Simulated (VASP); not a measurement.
# CrBr2 (Fm-3m) in VASP: further runs

Runs on CrBr2. Level: LDA+U. Tasks: single point.

All numbers are computed with VASP 6.6.1; they aren't measurements. Logs are shortened: lines on timing, memory, paths and dates and some standing lists are left out, and cuts for length are marked.

## (1) The cell of the first run

It takes space group Fm-3m (No. 225, cubic). The conventional cell has a = 6.615 Å, b = 6.615 Å, c = 6.615 Å, α = 90.00°, β = 90.00°, γ = 90.00°. Cr (site symmetry m-3m) has 8 Br at 2.86 Å within 3.8 Å. Br (site symmetry -43m) has 4 Cr at 2.86 Å and 6 Br at 3.31 Å within 3.8 Å.

## (2) Single point, LDA+U, collinear spin, ferromagnetic start

File INCAR:

```
PREC = Accurate
ENCUT = 500
EDIFF = 1E-6
ISMEAR = 0
SIGMA = 0.05
LREAL = F
LASPH = T
NELM = 200
ALGO = Normal
ISIF = 2
LWAVE = F
LCHARG = F
ISPIN = 2
MAGMOM = 4.37 0.01 0.01
LORBIT = 11
NUPDOWN = 4.4
LMAXMIX = 4
LDAU = T
LDAUTYPE = 1
LDAUL = 2 -1
LDAUU = 5 0
LDAUJ = 0.9 0
LDAUPRINT = 1
GGA = CA
NBANDS = 24
GGA_COMPAT = F
```

File KPOINTS:

```
regular mesh
0
Gamma
  5 5 5
```

File POSCAR:

```
CrBr2
1.0
    0.0000000000      3.3075303600      3.3075303600
    3.3075303600      0.0000000000      3.3075303600
    3.3075303600      3.3075303600      0.0000000000
Cr Br
1 2
Direct
    0.0000000000      0.0000000000      0.0000000000
    0.2500000000      0.2500000000      0.2500000000
    0.7500000000      0.7500000000      0.7500000000
```

Potentials or basis: VASP PAW LDA potentials, release 64 (Cr_pv, Br).

Started as:

```bash
> cat potpaw_LDA.64/Cr_pv/POTCAR potpaw_LDA.64/Br/POTCAR > POTCAR
> mpirun -np 1 vasp_std > vasp.out
```

OUTCAR:

```text
PREC = Accurate
   ENCUT = 500
   EDIFF = 1E-6
   ISMEAR = 0
   LREAL = F
   LASPH = T
   NELM = 200
   ISIF = 2
   ISPIN = 2
   LORBIT = 11
   NUPDOWN = 4.4
   GGA = CA

 ion  position               nearest neighbor table
   1  0.000  0.000  0.000-   3 2.86   3 2.86   3 2.86   2 2.86   3 2.86   2 2.86   2 2.86   2 2.86

   2  0.250  0.250  0.250-   1 2.86   1 2.86   1 2.86   1 2.86
   3  0.750  0.750  0.750-   1 2.86   1 2.86   1 2.86   1 2.86

  LATTYP: Found a face centered cubic cell.
 ALAT       =     6.6150607200

  Lattice vectors:

 A1 = (   0.0000000000,   3.3075303600,   3.3075303600)
 A2 = (   3.3075303600,   0.0000000000,   3.3075303600)
 A3 = (   3.3075303600,   3.3075303600,   0.0000000000)

Analysis of symmetry for initial positions (statically):
=====================================================================
 Subroutine PRICEL returns:
 Original cell was already a primitive cell.

 Routine SETGRP: Setting up the symmetry group for a
 face centered cubic supercell.

 Subroutine GETGRP returns: Found 48 space group operations
 (whereof 48 operations were pure point group operations)
 out of a pool of 48 trial point group operations.

The static configuration has the point symmetry O_h .

Analysis of symmetry for dynamics (positions and initial velocities):
=====================================================================
 Subroutine PRICEL returns:
 Original cell was already a primitive cell.

 Routine SETGRP: Setting up the symmetry group for a
 face centered cubic supercell.

 Subroutine GETGRP returns: Found 48 space group operations
 (whereof 48 operations were pure point group operations)
 out of a pool of 48 trial point group operations.

The dynamic configuration has the point symmetry O_h .

Analysis of structural, dynamic, and magnetic symmetry:
=====================================================================
 Subroutine PRICEL returns:
 Original cell was already a primitive cell.

 Routine SETGRP: Setting up the symmetry group for a
 face centered cubic supercell.

 Subroutine GETGRP returns: Found 48 space group operations
 (whereof 48 operations were pure point group operations)
 out of a pool of 48 trial point group operations.

The overall configuration has the point symmetry O_h .

 Subroutine INISYM returns: Found 48 space group operations
 (whereof 48 operations are pure point group operations),
 and found     1 'primitive' translations

----------------------------------------------------------------------------------------

                                     Primitive cell

  volume of cell :      72.3672

  direct lattice vectors                    reciprocal lattice vectors
     0.000000000  3.307530360  3.307530360    -0.151170192  0.151170192  0.151170192
     3.307530360  0.000000000  3.307530360     0.151170192 -0.151170192  0.151170192
     3.307530360  3.307530360  0.000000000     0.151170192  0.151170192 -0.151170192

  length of vectors
     4.677554293  4.677554293  4.677554293     0.261834453  0.261834453  0.261834453

  position of ions in fractional coordinates (direct lattice)
     0.000000000  0.000000000  0.000000000
     0.250000000  0.250000000  0.250000000
     0.750000000  0.750000000  0.750000000

  ion indices of the primitive-cell ions
   primitive index   ion index
                 1           1
                 2           2
                 3           3

----------------------------------------------------------------------------------------

 KPOINTS: regular mesh

Automatic generation of k-mesh.
 Grid dimensions read from file:
 generate k-points for:    5    5    5

 Generating k-lattice:

  Cartesian coordinates                     Fractional coordinates (reciprocal lattice)
    -0.030234038  0.030234038  0.030234038     0.200000000  0.000000000  0.000000000
     0.030234038 -0.030234038  0.030234038     0.000000000  0.200000000  0.000000000
     0.030234038  0.030234038 -0.030234038     0.000000000  0.000000000  0.200000000

  Length of vectors
     0.052366891  0.052366891  0.052366891

  Shift w.r.t. Gamma in fractional coordinates (k-lattice)
     0.000000000  0.000000000  0.000000000

 Subroutine IBZKPT returns following result:
 ===========================================

 Found     10 irreducible k-points:

 Following reciprocal coordinates:
            Coordinates               Weight
  0.000000  0.000000  0.000000      1.000000
  0.200000  0.000000  0.000000      8.000000
  0.400000  0.000000  0.000000      8.000000
  0.200000  0.200000  0.000000      6.000000
  0.400000  0.200000  0.000000     24.000000
 -0.400000  0.200000  0.000000     24.000000
 -0.200000  0.200000  0.000000     12.000000
  0.400000  0.400000  0.000000      6.000000
 -0.400000  0.400000  0.000000     12.000000
 -0.400000  0.400000  0.200000     24.000000
   k-points           NKPTS =     10   k-points in BZ     NKDIM =     10   number of bands    NBANDS=     24
   number of dos      NEDOS =    301   number of ions     NIONS =      3
   total plane-waves  NPLWV =  46656
   dimension x,y,z NGX =    36 NGY =   36 NGZ =   36
   dimension x,y,z NGXF=    72 NGYF=   72 NGZF=   72
   ions per type =               1   2
   NGX,Y,Z   is equivalent  to a cutoff of  12.79, 12.79, 12.79 a.u.
   NGXF,Y,Z  is equivalent  to a cutoff of  25.59, 25.59, 25.59 a.u.
 SYSTEM =  unknown system
   PREC   = accura    normal or accurate (medium, high low for compatibility)
   ISTART =      0    job   : 0-new  1-cont  2-samecut
   ICHARG =      2    charge: 1-file 2-atom 10-const
   ISPIN  =      2    spin polarized calculation?
   LNONCOLLINEAR =      F non collinear calculations
   LSORBIT =      F    spin-orbit coupling
   LASPH  =      T    aspherical Exc in radial PAW
   ENCUT  =  500.0 eV  36.75 Ry    6.06 a.u.   8.53  8.53  8.53*2*pi/ulx,y,z
   NELM   =    200;   NELMIN=  2; NELMDL= -5     # of ELM steps
   EDIFF  = 0.1E-05   stopping-criterion for ELM
   LREAL  =      F    real-space projection
   EDIFFG = 0.1E-04   stopping-criterion for IOM
   NSW    =      0    number of steps for IOM
   IBRION =     -1    ionic relax: 0-MD 1-quasi-New 2-CG
   NFREE  =      0    steps in history (QN), initial steepest desc. (CG)
   ISIF   =      2    stress and relaxation
   ISYM   =      2    0-nonsym 1-usesym 2-fastsym
   POTIM  = 0.5000    time-step for ionic-motion
   TEBEG  =    0.0;   TEEND  =   0.0 temperature during run
   PSTRESS=    0.0 pullay stress
   NELECT =      26.0000    total number of electrons
   NUPDOWN=       4.4000    fix difference up-down
   EMIN   =  10.00;   EMAX   =-10.00  energy-range for DOS
   EFERMI =   0.00;   METHOD = LEGACY
   ISMEAR =     0;   SIGMA  =   0.05  broadening in eV -4-tet -1-fermi 0-gaus
   EFERMI_NEDOS =   21; number of points for ismear=-14 and -15
   IALGO  =     38    algorithm
   IMIX   =      4    mixing-type and parameters
     AMIX     =   0.40;   BMIX     =  1.00
     AMIX_MAG =   1.60;   BMIX_MAG =  1.00
  volume/ion in A,a.u.               =      24.12       162.79
  Fermi-wavevector in a.u.,A,eV,Ry     =   1.163819  2.199299 18.428747  1.354475
  Thomas-Fermi vector in A             =   2.300364
   LORBIT       =     11    0 simple, 1 ext, 2 COOP (PROOUT), +10 PAW based schemes
 LDA+U is selected, type is set to LDAUTYPE =  1
   angular momentum for each species LDAUL =     2   -1
   U (eV)           for each species LDAUU =   5.0  0.0
   J (eV)           for each species LDAUJ =   0.9  0.0
   GGA     = CA    functional components
   LHFCALC =     F    Hartree Fock is set to
   AEXX    =    0.0000 exact exchange contribution
   IVDW    =     0    specifies the selected vdW correction
   LEPSILON=     F    determine dielectric tensor
   LRPA    =     F    only Hartree local field effects (RPA)
 spin polarized calculation
 Gauss-broadening in eV      SIGMA  =   0.05
  energy-cutoff  :      500.00
  volume of cell :       72.37
 maximum number of plane-waves:      1851
 NGX is ok and might be reduce to    36

atom =   1  type =  1  l = 2

 onsite density matrix

spin component  1

  0.7723  0.0000  0.0000  0.0000 -0.0000
  0.0000  0.7723 -0.0000 -0.0000 -0.0000
  0.0000 -0.0000  0.8992  0.0000  0.0000
  0.0000 -0.0000  0.0000  0.7723  0.0000
 -0.0000 -0.0000  0.0000  0.0000  0.8992

spin component  2

  0.0317  0.0000 -0.0000 -0.0000  0.0000
  0.0000  0.0317  0.0000  0.0000  0.0000
 -0.0000  0.0000  0.0050 -0.0000 -0.0000
 -0.0000  0.0000 -0.0000  0.0317 -0.0000
  0.0000  0.0000 -0.0000 -0.0000  0.0050

 occupancies and eigenvectors

  o =  0.0050  v =  0.0000  0.0000  0.0000  0.0000  0.0000  0.0000  0.0000  0.9990  0.0000  0.0452      0.0000  0.0000  0.0000  0.0000  0.0000  0.0000  0.0000  0.0000  0.0000  0.0000
  o =  0.0050  v =  0.0000  0.0000  0.0000  0.0000  0.0000 -0.0000 -0.0000 -0.0452  0.0000  0.9990      0.0000  0.0000  0.0000  0.0000  0.0000  0.0000  0.0000  0.0000  0.0000  0.0000
  o =  0.0317  v =  0.0000  0.0000  0.0000  0.0000  0.0000  0.0003 -1.0000  0.0000 -0.0015 -0.0000      0.0000  0.0000  0.0000  0.0000  0.0000  0.0000  0.0000  0.0000  0.0000  0.0000
  o =  0.0317  v =  0.0000  0.0000  0.0000  0.0000  0.0000 -0.0055  0.0015 -0.0000 -1.0000  0.0000      0.0000  0.0000  0.0000  0.0000  0.0000  0.0000  0.0000  0.0000  0.0000  0.0000
  o =  0.0317  v =  0.0000  0.0000  0.0000  0.0000  0.0000  1.0000  0.0003 -0.0000 -0.0055  0.0000      0.0000  0.0000  0.0000  0.0000  0.0000  0.0000  0.0000  0.0000  0.0000  0.0000
  o =  0.7723  v =  1.0000  0.0000  0.0000  0.0000  0.0000  0.0000  0.0000  0.0000  0.0000  0.0000      0.0000  0.0000  0.0000  0.0000  0.0000  0.0000  0.0000  0.0000  0.0000  0.0000
  o =  0.7723  v =  0.0000 -0.0796  0.0000 -0.9968  0.0000  0.0000  0.0000  0.0000  0.0000  0.0000      0.0000  0.0000  0.0000  0.0000  0.0000  0.0000  0.0000  0.0000  0.0000  0.0000
  o =  0.7723  v =  0.0000 -0.9968  0.0000  0.0796 -0.0000  0.0000  0.0000  0.0000  0.0000  0.0000      0.0000  0.0000  0.0000  0.0000  0.0000  0.0000  0.0000  0.0000  0.0000  0.0000
  o =  0.8992  v =  0.0000 -0.0000 -0.0086  0.0000  1.0000  0.0000  0.0000  0.0000  0.0000  0.0000      0.0000  0.0000  0.0000  0.0000  0.0000  0.0000  0.0000  0.0000  0.0000  0.0000
  o =  0.8992  v =  0.0000  0.0000  1.0000  0.0000  0.0086  0.0000  0.0000  0.0000  0.0000  0.0000      0.0000  0.0000  0.0000  0.0000  0.0000  0.0000  0.0000  0.0000  0.0000  0.0000

 number of electron      25.9999988 magnetization       4.4000003

 Free energy of the ion-electron system (eV)
  ---------------------------------------------------
  ext. energy  EPLUGINS =         0.00000000
  ---------------------------------------------------
  free energy    TOTEN  =       -12.74063742 eV

  energy without entropy =      -12.72631692  energy(sigma->0) =      -12.73347717

 E-fermi :   2.3552     XC(G=0):  -9.7510

 val. band max:        3.5314672536   @ k =   0.4000   0.2000   0.0000
 cond. band min:       2.6823115809   @ k =  -0.4000   0.4000   0.0000
 fundamental gap:     -0.8491556727
 Fermi energy:         3.5364194277

 spin component 1

 k-point     1 :       0.0000    0.0000    0.0000
  band No.  band energies     occupation
      1     -39.2071      1.00000
      2     -39.2071      1.00000
      3     -39.2071      1.00000
      4     -12.5465      1.00000
      5     -10.6682      1.00000
      6      -1.2558      1.00000
[... 259 lines left out ...]
     23      13.2961      0.00000
     24      14.2937      0.00000
 Fermi energy:         2.3552352447

 spin component 2

 k-point     1 :       0.0000    0.0000    0.0000
  band No.  band energies     occupation
      1     -35.5022      1.00000
      2     -35.5022      1.00000
      3     -35.5022      1.00000
      4     -12.4871      1.00000
      5     -10.6589      1.00000
      6      -0.6656      1.00000
[... 259 lines left out ...]
     23      14.3374      0.00000
     24      14.8988      0.00000

------------------------ aborting loop because EDIFF is reached ----------------------------------------

  FORCE on cell =-STRESS in cart. coord.  units (eV):
  Direction    XX          YY          ZZ          XY          YZ          ZX
  --------------------------------------------------------------------------------------
  -------------------------------------------------------------------------------------
  Total       -0.3686596     -0.3686596     -0.3686596      0.0000000      0.0000000     -0.0000000
  in kB       -8.1619634     -8.1619634     -8.1619634      0.0000000      0.0000000     -0.0000000
  external PRESSURE =      -8.1619634 kB  Pullay stress =       0.0000000 kB

 VOLUME and BASIS-vectors are now :
 -----------------------------------------------------------------------------
  energy-cutoff  :      500.00
  volume of cell :       72.37
      direct lattice vectors                 reciprocal lattice vectors
     0.000000000  3.307530360  3.307530360    -0.151170192  0.151170192  0.151170192
     3.307530360  0.000000000  3.307530360     0.151170192 -0.151170192  0.151170192
     3.307530360  3.307530360  0.000000000     0.151170192  0.151170192 -0.151170192

 POSITION                                       TOTAL-FORCE (eV/Angst)
 -----------------------------------------------------------------------------------
      0.00000      0.00000      0.00000        -0.000000     -0.000000     -0.000000
      1.65377      1.65377      1.65377         0.000000      0.000000     -0.000000
      4.96130      4.96130      4.96130         0.000000      0.000000      0.000000
 -----------------------------------------------------------------------------------
    total drift:                               -0.000000      0.000000      0.000000

  FREE ENERGIE OF THE ION-ELECTRON SYSTEM (eV)
  ---------------------------------------------------
  free  energy   TOTEN  =       -12.7406374236 eV

  energy  without entropy=      -12.7263169211  energy(sigma->0) =      -12.73347717

 total charge

# of ion       s       p       d       tot
------------------------------------------
    1        0.145   6.097   4.201  10.443
    2        1.627   3.197   0.023   4.846
    3        1.627   3.197   0.023   4.846
--------------------------------------------------
tot          3.399  12.490   4.246  20.135

 magnetization (x)

# of ion       s       p       d       tot
------------------------------------------
    1        0.026   0.019   3.996   4.040
    2        0.006  -0.021   0.008  -0.007
    3        0.006  -0.021   0.008  -0.007
--------------------------------------------------
tot          0.039  -0.024   4.012   4.027
```

It took 51 s on 1 thread of Intel Xeon 8481C, shared host; peak memory 0.19 GiB.

What came out:

```yaml
Free_energy: -12.7406 eV
Pressure: -0.8 GPa
Net_moment: 4.40 μB per cell
Site_moments: Cr +4.04; Br -0.01 μB
Valence_electrons_inside_the_program's_atomic_spheres: Cr 10.44; Br 4.85
```

Eigenvalues of the final occupation matrices:
```
    site  spin  trace               eigenvalues
site 1 d     1   4.12  0.77 0.77 0.77 0.90 0.90
site 1 d     2   0.11  0.01 0.01 0.03 0.03 0.03
```

Caveat: the total moment is fixed, so each spin has its own Fermi level and the state may be an excited one. The state reached can hang on the start; a lower one may exist.

(Part 1 of 2 ends here.)
